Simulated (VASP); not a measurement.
CuO: single point with PBE+U

Crystal: CuO.

```
CELL_PARAMETERS angstrom
0.00000 2.25256 2.25256
2.25256 0.00000 2.25256
2.25256 2.25256 0.00000
ATOMIC_POSITIONS crystal
Cu 0.00000 0.00000 0.00000
O 0.25000 0.25000 0.25000
```

```json
{
  "Program": "VASP 6.6.1",
  "Task": "single point",
  "Functional": "PBE",
  "Potentials or basis": "VASP PAW PBE potentials, release 64 (Cu, O)",
  "Cutoff": "520 eV",
  "k mesh": "9 × 9 × 9",
  "Occupations": "fermi-dirac, width 0.0308 eV",
  "Spin": "collinear spin",
  "Starting moments": "[1.0, 0.0] μB",
  "Hubbard terms": "Cu d U = 5.03 eV",
  "Dipole correction": "no",
  "k mesh for the DOS": "14 × 14 × 14",
  "Occupations for the DOS": "tetrahedron",
  "Further INCAR settings": "ALGO = Normal; EDIFF = 1e-06; NBANDS = 20"
}
```

The net moment is 0.94 μB per cell and the site moments are Cu +0.52; O +0.38 μB. The valence electrons inside the program's atomic spheres are Cu 10.00; O 4.94.

Levels at points of the mesh, in eV from the Fermi level:
Spin up:
```csv
k point,band 7,band 8,band 9,band 10,band 11,band 12
"(0.00, 0.00, 0.00)",0.17,0.17,0.17,1.56,15.11,15.11
"(0.50, 0.00, 0.00)",-3.15,-0.63,-0.63,6.79,8.28,14.48
"(0.50, 0.50, 0.00)",-2.25,-2.00,-2.00,6.24,10.59,11.82
```
Spin down:
```
           k point  band 4  band 5  band 6  band 7  band 8  band 9  band 10  band 11  band 12  band 13
(0.00, 0.00, 0.00)   -4.63   -2.80   -2.80    1.32    1.32    1.32     1.72    15.19    15.19    15.19
(0.50, 0.00, 0.00)   -4.42   -2.52   -2.52   -1.73    0.41    0.41     6.94     8.66    14.61    14.61
(0.50, 0.50, 0.00)   -3.68   -2.57   -2.21   -1.75   -0.86   -0.86     6.44    10.97    11.96    15.66
```

Eigenvalues of the final occupation matrices:
```
    site  spin  trace               eigenvalues
site 1 d     1   4.90  0.97 0.97 0.98 0.98 0.98
site 1 d     2   4.39  0.83 0.83 0.83 0.95 0.95
```

Run time: 36 s on 1 thread of Intel(R) Xeon(R) Platinum 8488C (Sapphire Rapids), on a shared host, peak memory 0.2 GiB.

Caveat: a cell with one magnetic atom can't hold antiferromagnetic order, which such compounds often take.
